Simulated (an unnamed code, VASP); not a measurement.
Two plane-wave programs on WSe3

```xyz
4
Lattice="4.9425 0.0000 0.0000 0.0000 4.9425 0.0000 0.0000 0.0000 4.9425" Properties=species:S:1:pos:R:3 pbc="T T T"
W     0.0000    0.0000    0.0000
Se    0.0000    0.0000    2.4713
Se    0.0000    2.4713    0.0000
Se    2.4713    0.0000    0.0000
```

Alike in both runs: functional PBE; k mesh 8 × 8 × 8; occupations gaussian, width 0.1 eV; no spin polarisation.

The unnamed code relaxed the structure, and its values are those at the end. VASP's run is a single point on that final structure, the one shown.

|  | VASP | unnamed code |
| --- | --- | --- |
| version | VASP 6.6.1 | unnamed code |
| potentials or method | VASP PAW PBE potentials, release 64 (W_sv, Se) | scalar-relativistic, plane waves, PAW |
| plane-wave cutoff (eV) | 520 | 420 |
| valence electrons in the cell | 32 | 62 |

```csv
,VASP,unnamed code,unnamed code less VASP
gap on the k mesh at the Fermi level (eV),none,none,-
pressure (GPa),0.1,0.0,-0.11
```

A gap of «none» marks a metal or a gap that the smearing closes. VASP's potentials hold 32 valence electrons a cell and the unnamed code's 62, so a difference there can come from the potentials and not from the codes.

Neither program's run includes spin-orbit coupling.

How long it took:

- unnamed code: 27 s of wall time on 2 threads of an Arm Neoverse V1, started by `dft run input.yaml --threads 2 --pin off --max-ram 7168MiB --backend cpu --events-out ev --progress --plain --runs-dir out`.

Each run was timed once on a shared host, so it is rough. The unnamed code's time covers its whole relaxation, of 5 steps. The unnamed code was a development build.
